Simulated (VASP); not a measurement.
# Sb2As (R3m) in VASP: notebook

Sb2As is run at these levels: PBE; tasks: single point, relaxation of cell and atoms.

All numbers are computed with VASP 6.6.1; they aren't measurements. Logs are shortened: lines on timing, memory, paths and dates and some standing lists are left out, and cuts for length are marked.

## 1. The cell of the first run

The structure is trigonal, space group R3m (No. 160). Conventional cell: a = 3.995 Å, b = 3.995 Å, c = 17.387 Å, α = 90.00°, β = 90.00°, γ = 120.00°. Sb (site symmetry 3m) has 3 As at 2.91 Å and 4 Sb at 3.11 to 3.71 Å within 3.8 Å. Sb (site symmetry 3m) has 3 As at 3.01 Å and 10 Sb at 3.11 to 3.99 Å within 4.0 Å. Within 3.8 Å of As (site symmetry 3m) lie 6 Sb at 2.91 to 3.01 Å.

## 2. Single point, PBE

INCAR reads:

```
SYSTEM = Sb2As
ALGO = Normal
EDIFF = 1E-6
ENCUT = 520
GGA = PE
ISIF = 2
ISMEAR = 0
LASPH = .TRUE.
LCHARG = .FALSE.
LREAL = .FALSE.
LWAVE = .FALSE.
NBANDS = 14
NELM = 60
PREC = Accurate
SIGMA = 0.1
```

KPOINTS reads:

```
k-points
0
G
  6 6 6
  0 0 0
```

POSCAR reads:

```
Sb2As
1.0
    1.9973449280      1.1531676318      5.7955275623
   -1.9973449280      1.1531676318      5.7955275623
    0.0000000000     -2.3063352637      5.7955275623
Sb As
2 1
Direct
    0.7718055280      0.7718055280      0.7718055280
    0.5582870684      0.5582870684      0.5582870684
    0.0032074036      0.0032074036      0.0032074036
```

Potentials or basis: VASP PAW PBE potentials, release 64 (Sb, As).

Run with:

```bash
$ cat potpaw_PBE.64/Sb/POTCAR potpaw_PBE.64/As/POTCAR > POTCAR
$ mpirun -np 1 vasp_std > vasp.out
```

OUTCAR:

```text
SYSTEM = Sb2As
   EDIFF = 1E-6
   ENCUT = 520
   GGA = PE
   ISIF = 2
   ISMEAR = 0
   LASPH = .TRUE.
   LREAL = .FALSE.
   NELM = 60
   PREC = Accurate

 ion  position               nearest neighbor table
   1  0.772  0.772  0.772-   3 2.91   3 2.91   3 2.91   2 3.11   2 3.11   2 3.11   2 3.71
   2  0.558  0.558  0.558-   3 3.01   3 3.01   3 3.01   1 3.11   1 3.11   1 3.11   1 3.71
   3  0.003  0.003  0.003-   1 2.91   1 2.91   1 2.91   2 3.01   2 3.01   2 3.01

  LATTYP: Found a trigonal (rhomboedric) cell.
 ALAT       =     6.2375734123
 COS(alpha) =     0.7949287410

  Lattice vectors:

 A1 = (   1.9973449280,   1.1531676318,   5.7955275623)
 A2 = (  -1.9973449280,   1.1531676318,   5.7955275623)
 A3 = (   0.0000000000,  -2.3063352637,   5.7955275623)

Analysis of symmetry for initial positions (statically):
=====================================================================
 Subroutine PRICEL returns:
 Original cell was already a primitive cell.

 Routine SETGRP: Setting up the symmetry group for a
 trigonal (rhombohedral) supercell.

 Subroutine GETGRP returns: Found  6 space group operations
 (whereof  6 operations were pure point group operations)
 out of a pool of 12 trial point group operations.

The static configuration has the point symmetry C_3v.

Analysis of symmetry for dynamics (positions and initial velocities):
=====================================================================
 Subroutine PRICEL returns:
 Original cell was already a primitive cell.

 Routine SETGRP: Setting up the symmetry group for a
 trigonal (rhombohedral) supercell.

 Subroutine GETGRP returns: Found  6 space group operations
 (whereof  6 operations were pure point group operations)
 out of a pool of 12 trial point group operations.

The dynamic configuration has the point symmetry C_3v.

 Subroutine INISYM returns: Found  6 space group operations
 (whereof  6 operations are pure point group operations),
 and found     1 'primitive' translations

----------------------------------------------------------------------------------------

                                     Primitive cell

  volume of cell :      80.0921

  direct lattice vectors                    reciprocal lattice vectors
     1.997344928  1.153167632  5.795527562     0.250332325  0.144529435  0.057515615
    -1.997344928  1.153167632  5.795527562    -0.250332325  0.144529435  0.057515615
     0.000000000 -2.306335264  5.795527562     0.000000000 -0.289058871  0.057515615

  length of vectors
     6.237573412  6.237573412  6.237573412     0.294725426  0.294725426  0.294725426

  position of ions in fractional coordinates (direct lattice)
     0.771805528  0.771805528  0.771805528
     0.558287068  0.558287068  0.558287068
     0.003207404  0.003207404  0.003207404

  ion indices of the primitive-cell ions
   primitive index   ion index
                 1           1
                 2           2
                 3           3

----------------------------------------------------------------------------------------

 KPOINTS: k-points

Automatic generation of k-mesh.
 Grid dimensions read from file:
 generate k-points for:    6    6    6

 Generating k-lattice:

  Cartesian coordinates                     Fractional coordinates (reciprocal lattice)
     0.041722054  0.024088239  0.009585936     0.166666667  0.000000000 -0.000000000
    -0.041722054  0.024088239  0.009585936     0.000000000  0.166666667 -0.000000000
     0.000000000 -0.048176478  0.009585936    -0.000000000 -0.000000000  0.166666667

  Length of vectors
     0.049120904  0.049120904  0.049120904

  Shift w.r.t. Gamma in fractional coordinates (k-lattice)
     0.000000000  0.000000000  0.000000000

 Subroutine IBZKPT returns following result:
 ===========================================

 Found     32 irreducible k-points:

 Following reciprocal coordinates:
            Coordinates               Weight
  0.000000  0.000000  0.000000      1.000000
  0.166667 -0.000000 -0.000000      6.000000
  0.333333 -0.000000  0.000000      6.000000
  0.500000  0.000000  0.000000      3.000000
  0.166667  0.166667 -0.000000      6.000000
  0.333333  0.166667  0.000000     12.000000
[... 16 lines left out ...]
  0.500000  0.500000  0.166667      6.000000
 -0.333333  0.500000  0.166667     12.000000
 [... further k-points ...]
   k-points           NKPTS =     32   k-points in BZ     NKDIM =     32   number of bands    NBANDS=     14
   number of dos      NEDOS =    301   number of ions     NIONS =      3
   total plane-waves  NPLWV = 110592
   dimension x,y,z NGX =    48 NGY =   48 NGZ =   48
   dimension x,y,z NGXF=    96 NGYF=   96 NGZF=   96
   ions per type =               2   1
   NGX,Y,Z   is equivalent  to a cutoff of  12.79, 12.79, 12.79 a.u.
   NGXF,Y,Z  is equivalent  to a cutoff of  25.59, 25.59, 25.59 a.u.
 SYSTEM =  Sb2As
   PREC   = accura    normal or accurate (medium, high low for compatibility)
   ISTART =      0    job   : 0-new  1-cont  2-samecut
   ICHARG =      2    charge: 1-file 2-atom 10-const
   ISPIN  =      1    spin polarized calculation?
   LNONCOLLINEAR =      F non collinear calculations
   LSORBIT =      F    spin-orbit coupling
   LASPH  =      T    aspherical Exc in radial PAW
   ENCUT  =  520.0 eV  38.22 Ry    6.18 a.u.  11.60 11.60 11.60*2*pi/ulx,y,z
   NELM   =     60;   NELMIN=  2; NELMDL= -5     # of ELM steps
   EDIFF  = 0.1E-05   stopping-criterion for ELM
   LREAL  =      F    real-space projection
   EDIFFG = 0.1E-04   stopping-criterion for IOM
   NSW    =      0    number of steps for IOM
   IBRION =     -1    ionic relax: 0-MD 1-quasi-New 2-CG
   NFREE  =      0    steps in history (QN), initial steepest desc. (CG)
   ISIF   =      2    stress and relaxation
   ISYM   =      2    0-nonsym 1-usesym 2-fastsym
   POTIM  = 0.5000    time-step for ionic-motion
   TEBEG  =    0.0;   TEEND  =   0.0 temperature during run
   PSTRESS=    0.0 pullay stress
   NELECT =      15.0000    total number of electrons
   NUPDOWN=      -1.0000    fix difference up-down
   EMIN   =  10.00;   EMAX   =-10.00  energy-range for DOS
   EFERMI =   0.00;   METHOD = LEGACY
   ISMEAR =     0;   SIGMA  =   0.10  broadening in eV -4-tet -1-fermi 0-gaus
   EFERMI_NEDOS =   21; number of points for ismear=-14 and -15
   IALGO  =     38    algorithm
   IMIX   =      4    mixing-type and parameters
     AMIX     =   0.40;   BMIX     =  1.00
     AMIX_MAG =   1.60;   BMIX_MAG =  1.00
  volume/ion in A,a.u.               =      26.70       180.16
  Fermi-wavevector in a.u.,A,eV,Ry     =   0.936646  1.770004 11.936461  0.877305
  Thomas-Fermi vector in A             =   2.063676
   LORBIT       =      0    0 simple, 1 ext, 2 COOP (PROOUT), +10 PAW based schemes
   GGA     = PE    functional components
   LHFCALC =     F    Hartree Fock is set to
   AEXX    =    0.0000 exact exchange contribution
   IVDW    =     0    specifies the selected vdW correction
   LEPSILON=     F    determine dielectric tensor
   LRPA    =     F    only Hartree local field effects (RPA)
 non-spin polarized calculation
 Gauss-broadening in eV      SIGMA  =   0.10
  energy-cutoff  :      520.00
  volume of cell :       80.09
 maximum number of plane-waves:      2182
 NGX is ok and might be reduce to    48

 number of electron      15.0000000 magnetization

 Free energy of the ion-electron system (eV)
  ---------------------------------------------------
  ext. energy  EPLUGINS =         0.00000000
  ---------------------------------------------------
  free energy    TOTEN  =       -12.44919922 eV

  energy without entropy =      -12.44519942  energy(sigma->0) =      -12.44719932

 E-fermi :   6.8364     XC(G=0):  -9.8205

 val. band max:        6.7027544504   @ k =  -0.3333   0.3333   0.0000
 cond. band min:       6.8816132063   @ k =  -0.3333  -0.3333   0.1667
 fundamental gap:      0.1788587559
 Fermi energy:         6.8364132702

 k-point     1 :       0.0000    0.0000    0.0000
  band No.  band energies     occupation
      1      -6.4294      2.00000
      2      -2.4511      2.00000
      3      -1.7493      2.00000
      4       5.8651      2.00000
      5       5.8651      2.00000
      6       5.8889      2.00000
      7       6.9847      0.03598
      8       7.0488      0.00267
      9       7.0488      0.00267
     10       9.2631      0.00000
     11       9.2631      0.00000
     12      11.3236      0.00000
     13      13.1282      0.00000
     14      13.1282      0.00000

 k-point     2 :       0.1667   -0.0000   -0.0000
  band No.  band energies     occupation
      1      -6.1200      2.00000
      2      -2.4712      2.00000
      3      -1.3833      2.00000
      4       3.4278      2.00000
      5       4.6509      2.00000
      6       5.3905      2.00000
      7       6.5454      1.99996
      8       7.2059      0.00000
      9       8.4387      0.00000
     10       9.5272      0.00000
     11      10.0397      0.00000
     12      10.6308      0.00000
     13      12.7980      0.00000
     14      13.8617      0.00000

 k-point     3 :       0.3333   -0.0000    0.0000
  band No.  band energies     occupation
      1      -5.2540      2.00000
      2      -2.4328      2.00000
      3      -1.2307      2.00000
      4       2.0825      2.00000
      5       2.9773      2.00000
      6       4.7830      2.00000
      7       5.7337      2.00000
      8       5.8364      2.00000
      9       8.0386      0.00000
     10       8.7077      0.00000
     11      11.2325      0.00000
     12      11.5202      0.00000
     13      12.8462      0.00000
     14      14.2527      0.00000
[... 324 lines left out ...]
 k-point    23 :       0.5000    0.5000    0.1667
  band No.  band energies     occupation
      1      -4.8580      2.00000
      2      -3.4770      2.00000
      3      -1.0307      2.00000
      4       2.5633      2.00000
      5       4.0534      2.00000
      6       4.3170      2.00000
      7       5.4661      2.00000
      8       7.1595      0.00000
      9       8.0477      0.00000
     10       8.8574      0.00000
     11       9.3012      0.00000
     12      10.2699      0.00000
     13      11.6033      0.00000
     14      14.4304      0.00000

 k-point    24 :      -0.3333    0.5000    0.1667
  band No.  band energies     occupation
      1      -4.2335      2.00000
      2      -2.8883      2.00000
      3      -1.9531      2.00000
      4       1.9405      2.00000
      5       2.9406      2.00000
      6       4.5259      2.00000
      7       5.4999      2.00000
      8       5.9817      2.00000
      9       7.5748      0.00000
     10       8.3865      0.00000
     11      10.3105      0.00000
     12      11.5224      0.00000
     13      12.1442      0.00000
     14      14.4184      0.00000

 [... further k-points ...]
[... 5 lines left out ...]
  --------------------------------------------------------------------------------------
  -------------------------------------------------------------------------------------
  Total       -0.0165438     -0.0165438      0.0004106      0.0000000     -0.0000000      0.0000000
  in kB       -0.3309443     -0.3309443      0.0082135      0.0000000     -0.0000000      0.0000000
  external PRESSURE =      -0.2178917 kB  Pullay stress =       0.0000000 kB

 VOLUME and BASIS-vectors are now :
 -----------------------------------------------------------------------------
  energy-cutoff  :      520.00
  volume of cell :       80.09
      direct lattice vectors                 reciprocal lattice vectors
     1.997344928  1.153167632  5.795527562     0.250332325  0.144529435  0.057515615
    -1.997344928  1.153167632  5.795527562    -0.250332325  0.144529435  0.057515615
     0.000000000 -2.306335264  5.795527562     0.000000000 -0.289058871  0.057515615

 POSITION                                       TOTAL-FORCE (eV/Angst)
 -----------------------------------------------------------------------------------
      0.00000     -0.00000     13.41906         0.000000     -0.000000      0.019457
      0.00000     -0.00000      9.70670         0.000000     -0.000000      0.008008
      0.00000     -0.00000      0.05577         0.000000      0.000000     -0.027465
 -----------------------------------------------------------------------------------
    total drift:                               -0.000000      0.000000     -0.000278

  FREE ENERGIE OF THE ION-ELECTRON SYSTEM (eV)
  ---------------------------------------------------
  free  energy   TOTEN  =       -12.4491992181 eV

  energy  without entropy=      -12.4451994229  energy(sigma->0) =      -12.44719932
```

Wall time 86 s (1 thread of Intel Xeon 8259CL, shared host); peak memory 0.33 GiB.

Results:

- Free energy: -12.4492 eV
- Pressure: 0.0 GPa
- Largest force: 0.027 eV/Å
- Band gap on the k mesh: zero (an odd number of electrons rules out a gap without spin polarisation)

Forces on the atoms (eV/Å):
```
Sb   0.000  0.000  0.019
Sb   0.000  0.000  0.008
As   0.000  0.000 -0.027
```

Caveat: spin-orbit coupling is left out, which moves the levels of the heavy elements; an odd number of electrons without spin polarisation forces a metal; a magnetic or distorted state may lie lower.

(Continued in part 2 of 2.)

The gap in the log of VASP goes by the Fermi energy; the results here count the filled bands.